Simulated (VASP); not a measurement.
# In: electric field gradients with PBE

The system is In.

```
In
1.0
     0.00000    3.33078    3.33078
     3.33078    0.00000    3.33078
     3.33078    3.33078    0.00000
In
2
Direct
  0.00000 0.00000 0.00000
  0.25000 0.25000 0.25000
```

This cell differs from its parent crystal: volume scaled by 0.97.

```yaml
Program: VASP 6.6.1
Task: electric field gradients
Functional: PBE
Potentials_or_basis: VASP PAW PBE potentials, release 64 (In_d)
Cutoff: 520 eV
k_mesh: 9 × 9 × 9
Occupations: fermi-dirac, width 0.05 eV
Spin: no spin polarisation
Dipole_correction: no
Further_INCAR_settings: ALGO = Normal; EDIFF = 1e-08; NBANDS = 20
```

```
Pressure               : 0.7 GPa
Band gap on the k mesh : zero (band 13 reaches 6.17 eV, above the bottom of band 14 at 3.07 eV)
```

Levels at points of the mesh, in eV from the Fermi level:
```tsv
k point	band 10	band 11	band 12	band 13	band 14	band 15	band 16	band 17
(0.00, 0.00, 0.00)	-14.13	-7.97	2.18	2.32	2.32	2.32	3.98	3.98
```

Run time: 29 s on 1 thread of Intel(R) Xeon(R) Platinum 8559C (Emerald Rapids), with other jobs on the host, peak memory 0.21 GiB.

Caveat: without QUAD_EFG the Cq values of the log hold for a quadrupole moment of 1 mb, not for the nuclei; spin-orbit coupling is left out, which moves the levels of the heavy elements.
